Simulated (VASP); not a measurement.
# Cr (C2/m) in VASP: single point with PBE

Aim: the single point of Cr with PBE.

Everything below comes from runs of VASP 6.6.1. Logs are shortened: lines on timing, memory, paths and dates and some standing lists are left out, and cuts for length are marked.

## 1. The cell of the first run

The typed cell holds 1 atom: a = 3.868 Å, b = 3.868 Å, c = 2.392 Å, α = 36.06°, β = 143.94°, γ = 120.00°.

## 2. Single point, PBE

The input, INCAR:

```
SYSTEM = Cr
ALGO = Fast ; EDIFF = 1E-7
ENCUT = 520 ; GGA = PE
ISIF = 2 ; ISMEAR = 0
LASPH = .TRUE. ; LCHARG = .TRUE.
LELF = .TRUE. ; LREAL = .FALSE.
LVHAR = .TRUE. ; LWAVE = .FALSE.
NBANDS = 12 ; NELM = 100
PREC = Accurate ; SIGMA = 0.1
```

The input, KPOINTS:

```
k-points
0
G
  9 9 39
  0 0 0
```

The input, POSCAR:

```
Cr
1.0
    3.8679400288      0.0000002070      0.0016654672
   -1.9339698351      3.3497344288     -0.0016654671
   -1.9335983861      1.1163635487      0.8569588523
Cr
1
Direct
    0.0000000000      0.0000000000      0.0000000000
```

Potentials or basis: VASP PAW PBE potentials, release 64 (Cr_pv).

Started as:

```
> cat potpaw_PBE.64/Cr_pv/POTCAR > POTCAR
> mpirun -np 1 vasp_std > vasp.out
```

OUTCAR:

```text
SYSTEM = Cr
   EDIFF = 1E-7
   ENCUT = 520
   GGA = PE
   ISIF = 2
   ISMEAR = 0
   LASPH = .TRUE.
   LREAL = .FALSE.
   NELM = 100
   PREC = Accurate

 ion  position               nearest neighbor table
   1  0.000  0.000  0.000-

  LATTYP: Found a base centered monoclinic cell.
 ALAT       =     2.8177584267
 B/A-ratio  =     1.3727012049
 C/A-ratio  =     0.8487373800
 COS(beta)  =    -0.5218060599

  Lattice vectors:

 A1 = (   0.0003714490,  -2.2333708801,   0.8586243194)
 A2 = (   1.9343416427,   1.1163637557,   0.8586243195)
 A3 = (  -1.9335983861,   1.1163635487,   0.8569588523)

Analysis of symmetry for initial positions (statically):
=====================================================================
 Subroutine PRICEL returns:
 Original cell was already a primitive cell.

 Routine SETGRP: Setting up the symmetry group for a
 base centered monoclinic supercell.

 Subroutine GETGRP returns: Found  4 space group operations
 (whereof  4 operations were pure point group operations)
 out of a pool of  4 trial point group operations.

The static configuration has the point symmetry C_2h.

Analysis of symmetry for dynamics (positions and initial velocities):
=====================================================================
 Subroutine PRICEL returns:
 Original cell was already a primitive cell.

 Routine SETGRP: Setting up the symmetry group for a
 base centered monoclinic supercell.

 Subroutine GETGRP returns: Found  4 space group operations
 (whereof  4 operations were pure point group operations)
 out of a pool of  4 trial point group operations.

The dynamic configuration has the point symmetry C_2h.

 Subroutine INISYM returns: Found  4 space group operations
 (whereof  4 operations are pure point group operations),
 and found     1 'primitive' translations

----------------------------------------------------------------------------------------

                                     Primitive cell

  volume of cell :      11.1176

  direct lattice vectors                    reciprocal lattice vectors
     3.867940029  0.000000207  0.001665467     0.258368305  0.149362100  0.388394535
    -1.933969835  3.349734429 -0.001665467     0.000167220  0.298434566 -0.388394535
    -1.933598386  1.116363549  0.856958852    -0.000501804  0.000289717  1.165407511

  length of vectors
     3.867940387  3.867940387  2.391536905     0.489809690  0.489809690  1.165407655

  position of ions in fractional coordinates (direct lattice)
     0.000000000  0.000000000  0.000000000

  ion indices of the primitive-cell ions
   primitive index   ion index
                 1           1

----------------------------------------------------------------------------------------

 KPOINTS: k-points

Automatic generation of k-mesh.
 Grid dimensions read from file:
 generate k-points for:    9    9   39

 Generating k-lattice:

  Cartesian coordinates                     Fractional coordinates (reciprocal lattice)
     0.028707589  0.016595789  0.043154948     0.111111111 -0.000000000  0.000000000
     0.000018580  0.033159396 -0.043154948     0.000000000  0.111111111  0.000000000
    -0.000012867  0.000007429  0.029882244    -0.000000000  0.000000000  0.025641026

  Length of vectors
     0.054423299  0.054423299  0.029882248

  Shift w.r.t. Gamma in fractional coordinates (k-lattice)
     0.000000000  0.000000000  0.000000000

 Subroutine IBZKPT returns following result:
 ===========================================

 Found    880 irreducible k-points:

 Following reciprocal coordinates:
            Coordinates               Weight
  0.000000  0.000000  0.000000      1.000000
  0.111111 -0.000000 -0.000000      4.000000
  0.222222 -0.000000 -0.000000      4.000000
  0.333333 -0.000000 -0.000000      4.000000
  0.444444 -0.000000 -0.000000      4.000000
  0.111111  0.111111 -0.000000      2.000000
[... 16 lines left out ...]
 -0.333333  0.333333  0.000000      2.000000
  0.444444  0.444444 -0.000000      2.000000
 [... further k-points ...]
   k-points           NKPTS =    880   k-points in BZ     NKDIM =    880   number of bands    NBANDS=     12
   number of dos      NEDOS =    301   number of ions     NIONS =      1
   total plane-waves  NPLWV =  16200
   dimension x,y,z NGX =    30 NGY =   30 NGZ =   18
   dimension x,y,z NGXF=    60 NGYF=   60 NGZF=   36
   ions per type =               1
   NGX,Y,Z   is equivalent  to a cutoff of  12.89, 12.89, 12.51 a.u.
   NGXF,Y,Z  is equivalent  to a cutoff of  25.79, 25.79, 25.03 a.u.
 SYSTEM =  Cr
   PREC   = accura    normal or accurate (medium, high low for compatibility)
   ISTART =      0    job   : 0-new  1-cont  2-samecut
   ICHARG =      2    charge: 1-file 2-atom 10-const
   ISPIN  =      1    spin polarized calculation?
   LNONCOLLINEAR =      F non collinear calculations
   LSORBIT =      F    spin-orbit coupling
   LASPH  =      T    aspherical Exc in radial PAW
   ENCUT  =  520.0 eV  38.22 Ry    6.18 a.u.   7.19  7.19  4.45*2*pi/ulx,y,z
   NELM   =    100;   NELMIN=  2; NELMDL= -5     # of ELM steps
   EDIFF  = 0.1E-06   stopping-criterion for ELM
   LREAL  =      F    real-space projection
   EDIFFG = 0.1E-05   stopping-criterion for IOM
   NSW    =      0    number of steps for IOM
   IBRION =     -1    ionic relax: 0-MD 1-quasi-New 2-CG
   NFREE  =      0    steps in history (QN), initial steepest desc. (CG)
   ISIF   =      2    stress and relaxation
   ISYM   =      2    0-nonsym 1-usesym 2-fastsym
   POTIM  = 0.5000    time-step for ionic-motion
   TEBEG  =    0.0;   TEEND  =   0.0 temperature during run
   PSTRESS=    0.0 pullay stress
   NELECT =      12.0000    total number of electrons
   NUPDOWN=      -1.0000    fix difference up-down
   EMIN   =  10.00;   EMAX   =-10.00  energy-range for DOS
   EFERMI =   0.00;   METHOD = LEGACY
   ISMEAR =     0;   SIGMA  =   0.10  broadening in eV -4-tet -1-fermi 0-gaus
   EFERMI_NEDOS =   21; number of points for ismear=-14 and -15
   IALGO  =     68    algorithm
   IMIX   =      4    mixing-type and parameters
     AMIX     =   0.40;   BMIX     =  1.00
     AMIX_MAG =   1.60;   BMIX_MAG =  1.00
  volume/ion in A,a.u.               =      11.12        75.03
  Fermi-wavevector in a.u.,A,eV,Ry     =   1.679311  3.173438 38.369594  2.820086
  Thomas-Fermi vector in A             =   2.763245
   LORBIT       =      0    0 simple, 1 ext, 2 COOP (PROOUT), +10 PAW based schemes
   GGA     = PE    functional components
   LHFCALC =     F    Hartree Fock is set to
   AEXX    =    0.0000 exact exchange contribution
   IVDW    =     0    specifies the selected vdW correction
   LEPSILON=     F    determine dielectric tensor
   LRPA    =     F    only Hartree local field effects (RPA)
 non-spin polarized calculation
 RMM-DIIS sequential band-by-band and
 Gauss-broadening in eV      SIGMA  =   0.10
  energy-cutoff  :      520.00
  volume of cell :       11.12
 maximum number of plane-waves:       313
 NGX is ok and might be reduce to    30
   NGX = 15   NGY = 15   NGZ =  9

 number of electron      12.0000000 magnetization

 Free energy of the ion-electron system (eV)
  ---------------------------------------------------
  ext. energy  EPLUGINS =         0.00000000
  ---------------------------------------------------
  free energy    TOTEN  =        -9.47188834 eV

  energy without entropy =       -9.46911584  energy(sigma->0) =       -9.47050209

 E-fermi :  11.5651     XC(G=0): -13.8917

 val. band max:       11.5643993858   @ k =   0.2222  -0.3333   0.3846
 cond. band min:      11.5691257865   @ k =   0.3333  -0.4444   0.2821
 fundamental gap:      0.0047264007
 Fermi energy:        11.5650530105

 k-point     1 :       0.0000    0.0000    0.0000
  band No.  band energies     occupation
      1     -31.2330      2.00000
      2     -31.0833      2.00000
      3     -31.0817      2.00000
      4       3.5461      2.00000
      5      10.1568      2.00000
      6      10.1569      2.00000
      7      11.2233      2.00000
      8      12.8231      0.00000
      9      12.8286      0.00000
     10      18.6769      0.00000
     11      33.3709      0.00000
     12      33.3949      0.00000

 k-point     2 :       0.1111   -0.0000   -0.0000
  band No.  band energies     occupation
      1     -31.3163      2.00000
      2     -31.1490      2.00000
      3     -31.0836      2.00000
      4       4.0680      2.00000
      5       9.9966      2.00000
      6      10.1933      2.00000
      7      11.4097      1.97202
      8      12.7005      0.00000
      9      12.8425      0.00000
     10      18.6768      0.00000
     11      32.2047      0.00000
     12      33.5201      0.00000

 k-point     3 :       0.2222   -0.0000   -0.0000
  band No.  band energies     occupation
      1     -31.5944      2.00000
      2     -31.2422      2.00000
      3     -31.0875      2.00000
      4       5.4181      2.00000
      5       9.5923      2.00000
      6      10.0412      2.00000
      7      12.1730      0.00000
      8      12.6340      0.00000
      9      12.9281      0.00000
     10      18.6765      0.00000
     11      28.9985      0.00000
     12      32.6593      0.00000

 k-point     4 :       0.3333   -0.0000   -0.0000
  band No.  band energies     occupation
      1     -31.9258      2.00000
      2     -31.3217      2.00000
      3     -31.0921      2.00000
      4       6.6812      2.00000
      5       9.1442      2.00000
      6      10.4005      2.00000
      7      12.7839      0.00000
      8      13.0954      0.00000
      9      13.3237      0.00000
     10      18.6753      0.00000
     11      25.0233      0.00000
     12      30.8557      0.00000

 k-point     5 :       0.4444   -0.0000   -0.0000
  band No.  band energies     occupation
      1     -32.1392      2.00000
      2     -31.3706      2.00000
      3     -31.0950      2.00000
      4       6.9406      2.00000
      5       8.8612      2.00000
      6      11.8849      0.00001
      7      12.9213      0.00000
      8      13.2424      0.00000
      9      14.1845      0.00000
     10      18.6718      0.00000
     11      21.9074      0.00000
     12      29.6738      0.00000
[... 228 lines left out ...]
      1     -32.0779      2.00000
      2     -31.5399      2.00000
      3     -31.1576      2.00000
      4       7.2431      2.00000
      5       9.0999      2.00000
      6      11.0130      2.00000
      7      12.5899      0.00000
      8      13.1190      0.00000
      9      14.8649      0.00000
     10      18.6748      0.00000
     11      24.6265      0.00000
     12      27.4183      0.00000

 k-point    22 :      -0.4444    0.3333    0.0000
  band No.  band energies     occupation
      1     -32.0650      2.00000
      2     -31.6667      2.00000
      3     -31.1858      2.00000
      4       7.9399      2.00000
      5       8.8278      2.00000
      6      10.4336      2.00000
      7      12.8058      0.00000
      8      13.2493      0.00000
      9      17.5297      0.00000
     10      18.6735      0.00000
     11      22.8854      0.00000
     12      24.2512      0.00000

 k-point    23 :      -0.3333    0.3333    0.0000
  band No.  band energies     occupation
      1     -31.8974      2.00000
      2     -31.8134      2.00000
      3     -31.2038      2.00000
      4       8.4584      2.00000
      5       8.9174      2.00000
      6       9.7010      2.00000
      7      13.0087      0.00000
      8      13.1706      0.00000
      9      18.6702      0.00000
     10      19.8339      0.00000
     11      20.6226      0.00000
     12      23.3100      0.00000

 k-point    24 :       0.4444    0.4444   -0.0000
  band No.  band energies     occupation
      1     -32.1869      2.00000
      2     -31.5502      2.00000
      3     -31.1435      2.00000
      4       6.8983      2.00000
      5       9.0335      2.00000
      6      12.5128      0.00000
      7      12.8689      0.00000
      8      13.0116      0.00000
      9      14.5364      0.00000
     10      18.6733      0.00000
     11      23.0864      0.00000
     12      28.0921      0.00000

 [... further k-points ...]
[... 5 lines left out ...]
  --------------------------------------------------------------------------------------
  -------------------------------------------------------------------------------------
  Total        1.1681445      1.1654651     -0.0114331     -0.0023204     -0.0007732      0.0013392
  in kB      168.3429112    167.9567776     -1.6476340     -0.3344015     -0.1114269      0.1929994
  external PRESSURE =     111.5506850 kB  Pullay stress =       0.0000000 kB

 VOLUME and BASIS-vectors are now :
 -----------------------------------------------------------------------------
  energy-cutoff  :      520.00
  volume of cell :       11.12
      direct lattice vectors                 reciprocal lattice vectors
     3.867940029  0.000000207  0.001665467     0.258368305  0.149362100  0.388394535
    -1.933969835  3.349734429 -0.001665467     0.000167220  0.298434566 -0.388394535
    -1.933598386  1.116363549  0.856958852    -0.000501804  0.000289717  1.165407511

 POSITION                                       TOTAL-FORCE (eV/Angst)
 -----------------------------------------------------------------------------------
      0.00000      0.00000      0.00000         0.000000      0.000000      0.000000
 -----------------------------------------------------------------------------------
    total drift:                                0.000000     -0.000000     -0.000000

  FREE ENERGIE OF THE ION-ELECTRON SYSTEM (eV)
  ---------------------------------------------------
  free  energy   TOTEN  =        -9.4718883430 eV

  energy  without entropy=       -9.4691158400  energy(sigma->0) =       -9.47050209
```

Run time: 5.2 min. Hardware: 1 thread of AMD EPYC 7R43 (Zen 3), shared host; peak memory 0.22 GiB.

Results:

```yaml
Free_energy: -9.4719 eV
Pressure: 11.2 GPa
Band_gap_on_the_k_mesh: zero (band 6 reaches 13.42 eV, above the bottom of band 7 at 10.90 eV)
```

Stress tensor (GPa, compression positive):
```
16.83 -0.03  0.02
-0.03 16.80 -0.01
 0.02 -0.01 -0.16
```

Caveat: the run has no spin polarisation. Spin polarisation is off, so any magnetic state and its effect on volume and gap are missing.
